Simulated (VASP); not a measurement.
A run of VASP 6.6.1:

File INCAR:

```
PREC     = Accurate       # precision mode
ENCUT    = 520            # plane-wave cutoff, eV
EDIFF    = 1E-6           # SCF threshold, eV
ISMEAR   = -1             # smearing method
SIGMA    = 0.1            # smearing width, eV
LREAL    = F              # projectors in reciprocal space
LASPH    = T              # aspherical terms in the spheres
NELM     = 80             # most SCF steps
ALGO     = Normal         # electronic algorithm
ISIF     = 2              # what is computed and relaxed
LWAVE    = F              # write WAVECAR
LCHARG   = T              # write CHGCAR
GGA      = PE             # functional
LELF     = T              # ELF
LVHAR    = T            
NBANDS   = 18             # bands
```

File KPOINTS:

```
regular mesh
0
Gamma
  11 11 11
```

The input POSCAR:

```
Y
1.0
    0.0000000000      2.8525250456      2.8525250456
    2.8525250456      0.0000000000      2.8525250456
    2.8525250456      2.8525250456      0.0000000000
Y
2
Direct
   -0.1250000000     -0.1250000000     -0.1250000000
    0.1250000000      0.1250000000      0.1250000000
```

Potentials or basis: VASP PAW PBE potentials, release 64 (Y_sv).

Command:

```console
$ cat potpaw_PBE.64/Y_sv/POTCAR > POTCAR
$ mpirun -np 1 vasp_std > vasp.out
```

Hardware: 1 thread of Oxide Virtual Turin-like Processor, with other jobs on the host.

How long does it take, and how much memory?

Run time: 99 s on 1 thread of Oxide Virtual Turin-like Processor, with other jobs on the host, peak memory 0.17 GiB. Counts: scf iterations 12, k points 56.
